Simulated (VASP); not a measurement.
Wanted: the native input for a VASP 6.6.1 run.

* Task: single point
* Functional: PBE
* Potentials or basis: VASP PAW PBE potentials, release 64 (O, Ba_sv, B, K_sv)
* Cutoff: 520 eV
* k mesh: 3 × 3 × 3
* Occupations: fermi-dirac, width 0.05 eV
* Spin: no spin polarisation
* Dipole correction: no
* Further INCAR settings: ALGO = Normal; EDIFF = 1e-07; NBANDS = 46

The structure of KBa2B2O6 lies in POSCAR:

```
KBa2B2O6
1.0
    0.1054280000      5.6193790000     -0.0487150000
    5.0341700000     -2.7161790000      0.0293350000
   -1.6033500000      2.8312070000     -5.9345130000
O Ba B K
6 2 2 1
Direct
    0.2910413218      0.4059563675      0.8123929718
    0.6976911214      0.6321666303      0.2023447560
    0.2922499764      0.7435292087      0.7189015294
    0.2516315609      0.2277307747      0.3152028230
    0.6993576978      0.2507627077      0.2319524641
    0.7254118858      0.7371344765      0.7187114427
    0.2126446702      0.7200249364      0.3055200901
    0.7847721459      0.2528571664      0.6826668658
    0.4621814158      0.6282205352      0.7178450332
    0.5463678532      0.3876849624      0.2493688072
    0.0563364487      0.0275294381      0.9933410115
```

These files were run (other wordings do the same):

INCAR

```
PREC = Accurate ; ENCUT = 520
EDIFF = 1E-7 ; ISMEAR = -1
SIGMA = 0.05 ; LREAL = F
LASPH = T ; NELM = 100
ALGO = Normal ; ISIF = 2
LWAVE = F ; LCHARG = F
GGA = PE ; NBANDS = 46
```

KPOINTS

```
Automatic mesh
0
Gamma
  3 3 3
```

Potentials or basis: VASP PAW PBE potentials, release 64 (O, Ba_sv, B, K_sv).

Launch:

```sh
$ cat potpaw_PBE.64/O/POTCAR potpaw_PBE.64/Ba_sv/POTCAR potpaw_PBE.64/B/POTCAR potpaw_PBE.64/K_sv/POTCAR > POTCAR
$ mpirun -np 1 vasp_std > vasp.out
```

Results of the run:

* Pressure: 3.7 GPa
* Largest force: 3.474 eV/Å
* Band gap on the k mesh: zero (an odd number of electrons rules out a gap without spin polarisation)

Caveat: the k points lie up to 0.44 Å⁻¹ apart, too coarse for converged energies and pressures of a metal; spin-orbit coupling is left out, which moves the levels of the heavy elements; an odd number of electrons without spin polarisation forces a metal; a magnetic or distorted state may lie lower.

It took 5.1 min on 1 thread of Intel(R) Xeon(R) 6975P-C (Granite Rapids), with other jobs on the host, peak memory 0.36 GiB.
